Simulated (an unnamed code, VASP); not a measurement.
Two plane-wave programs on EuO

```
CELL_PARAMETERS angstrom
0.00000 2.57195 2.57195
2.57195 0.00000 2.57195
5.14390 5.14390 0.00000
ATOMIC_POSITIONS crystal
Eu 0.50000 0.50000 0.25000
Eu 0.50000 0.50000 0.75000
O 0.00000 0.00000 0.00000
O 0.00000 0.00000 0.50000
```

Alike in both runs: task single point; functional LDA; k mesh 10 × 10 × 5; occupations gaussian, width 0.05 eV; collinear spin; Hubbard terms Eu f U = 6.0 eV.

|  | VASP | unnamed code |
| --- | --- | --- |
| version | VASP 6.6.1 | unnamed code |
| potentials or method | VASP PAW PBE potentials, release 64 (Eu, O) | scalar-relativistic, plane waves, PAW |
| plane-wave cutoff (eV) | 600 | 420 |
| valence electrons in the cell | 46 | 46 |

VASP gave:

- gap on the k mesh at the Fermi level (eV): 0.36
- least direct gap on the mesh (eV): 0.43
- pressure (GPa): -6.7
- net moment per atom (μB): 0.00
- size of the moment on the site where the two differ most (μB): 6.72

Problem. What did the unnamed code give for the same quantities?

Solution. gap on the k mesh at the Fermi level (eV): 0.84; least direct gap on the mesh (eV): 0.96; pressure (GPa): -6.5; net moment per atom (μB): 0.00; size of the moment on the site where the two differ most (μB): 6.73.

VASP's potentials were made for PBE, not for LDA. LDA's correlation is that of Perdew and Zunger in VASP and of Perdew and Wang (1992) in the unnamed code. Site moments also hang on the region over which each program counts them. The programs project onto different local orbitals, so the same U acts differently, and such runs can settle in different states. The unnamed code's warnings: stability check not made.

Spin-orbit coupling is off throughout.

Cost of the runs:

- unnamed code: 20 s of wall time on 4 threads of an Intel Xeon at 2.5 GHz (Skylake/Cascade Lake), started by `dft run input.yaml --threads 4 --pin off --max-ram 9216MiB --backend cpu --events-out ev --progress --plain --runs-dir out`.

Each time is that of a single run on a shared host, so it is rough. A run may also have computed things that aren't shown. The unnamed code was a development build.
